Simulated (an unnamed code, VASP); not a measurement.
# Ta2N: VASP beside the unnamed code

The input INCAR:

```
SYSTEM = Ta2N
PREC = Accurate
ENCUT = 520
EDIFF = 1E-7
ISMEAR = 0
SIGMA = 0.15
LREAL = .False.
LASPH = .True.
NELM = 80
ALGO = Normal
ISIF = 2
LWAVE = .False.
LCHARG = .False.
GGA = PE
NBANDS = 20
```

Contents of KPOINTS:

```
Automatic mesh
0
Gamma
  18 18 12
  0 0 0
```

POSCAR

```
Ta2N
1.0
    3.0041652571      0.0000000000      0.0000000000
   -1.5020826285      2.6016834298      0.0000000000
    0.0000000000      0.0000000000      5.2021529478
Ta N
2 1
Direct
    0.6666666667      0.3333333333      0.7449050326
    0.3333333333      0.6666666667      0.2550949674
    0.0000000000      0.0000000000      0.0000000000
```

Input for the unnamed code:

```yaml
crystal:
  lattice:
    - [3.0041652571, 0.0, 0.0]
    - [-1.5020826285, 2.6016834298, 0.0]
    - [0.0, 0.0, 5.2021529478]
  atoms:
    - { symbol: Ta, position: [0.6666666667, 0.3333333333, 0.7449050326] }
    - { symbol: Ta, position: [0.3333333333, 0.6666666667, 0.2550949674] }
    - { symbol: "N", position: [0.0, 0.0, 0.0] }
basis:
  ecutwfc: 420
kpoints:
  mp_grid: { grid: [18, 18, 12] }
hamiltonian:
  xc: pbe
scf:
  occupations: { method: gaussian, width: 0.15 }
output:
  forces: true
  stress: true
  eigenvalues: true
```

Alike in both runs: task single point; functional PBE; k mesh 18 × 18 × 12; occupations gaussian, width 0.15 eV; no spin polarisation.

|  | VASP | unnamed code |
| --- | --- | --- |
| version | VASP 6.6.1 | unnamed code |
| potentials or method | VASP PAW PBE potentials, release 64 (Ta_pv, N) | scalar-relativistic, plane waves, PAW |
| plane-wave cutoff (eV) | 520 | 420 |
| valence electrons in the cell | 27 | 31 |

The unnamed code gave:

```
gap on the k mesh at the Fermi level (eV)                     : none
pressure (GPa)                                                : 0.9
traceless stress, the component that is largest in VASP (GPa) : -11.90
rms of the force components (eV/Å)                            : 0.278
```

**Question.** Estimate VASP's values.

**Answer.** gap on the k mesh at the Fermi level (eV): none; pressure (GPa): 1.3; traceless stress, the component that is largest in VASP (GPa): -11.89; rms of the force components (eV/Å): 0.299.

Atom by atom the forces differ by 0.021 eV/Å (rms over components). A gap of «none» marks a metal or a gap that the smearing closes. VASP's potentials hold 27 valence electrons a cell and the unnamed code's 31, so a difference there can come from the potentials and not from the codes.

Spin-orbit coupling is off throughout.

How long it took:

- unnamed code: 20 s of wall time on 1 thread of an Intel Xeon Platinum 8259CL (Skylake/Cascade Lake), started by `dft run input.yaml --threads 1 --pin off --max-ram 2560MiB --backend cpu --events-out ev --progress --plain --runs-dir out`.

Each run was timed once on a host shared with other jobs, which can slow it. A run may also have computed things that aren't shown. The unnamed code was a development build. These times show the scale of the cost.
